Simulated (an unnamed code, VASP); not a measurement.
**In2SbN3 in VASP and in the unnamed code**

```
In Sb N
1.0
     5.54824    0.00000    0.00000
     0.00000    5.54824    0.00000
     0.00000    0.00000    4.45492
In Sb N
2 1 3
Direct
  0.00000 0.50000 0.50000
  0.50000 0.00000 0.50000
  0.00000 0.00000 0.00000
  0.50000 0.50000 0.12618
  0.50000 0.50000 0.87382
  0.00000 0.00000 0.50000
```

Alike in both runs: functional PBE; k mesh 2 × 2 × 3; occupations gaussian, width 0.15 eV; no spin polarisation.

The unnamed code relaxed the structure, and its values are those at the end. VASP's run is a single point on that final structure, the one shown.

|  | VASP | unnamed code |
| --- | --- | --- |
| version | VASP 6.6.1 | unnamed code |
| potentials or method | VASP PAW PBE potentials, release 64 (In_d, Sb_d_GW, N_h) | scalar-relativistic, plane waves, PAW |
| plane-wave cutoff (eV) | 1330 | 420 |
| valence electrons in the cell | 56 | 56 |

```csv
,VASP,unnamed code,unnamed code less VASP
gap on the k mesh at the Fermi level (eV),none,none,-
pressure (GPa),0.2,0.2,+0.01
rms of the force components (eV/Å),0.025,0.017,-0.0087
```

A gap of «none» marks a metal or a gap that the smearing closes.

The k mesh is coarse, so the values compare programs but aren't converged. Spin-orbit coupling is off throughout.

Time and hardware:

- unnamed code: 19 s of wall time on 1 thread of an Arm Neoverse V2, started by `dft run input.yaml --threads 1 --pin off --max-ram 2560MiB --backend cpu --events-out ev --progress --plain --runs-dir out`.

Each run was timed once on a shared host, so it is rough. The unnamed code's time covers its whole relaxation, of 10 steps. The unnamed code was a development build. These times show the scale of the cost.
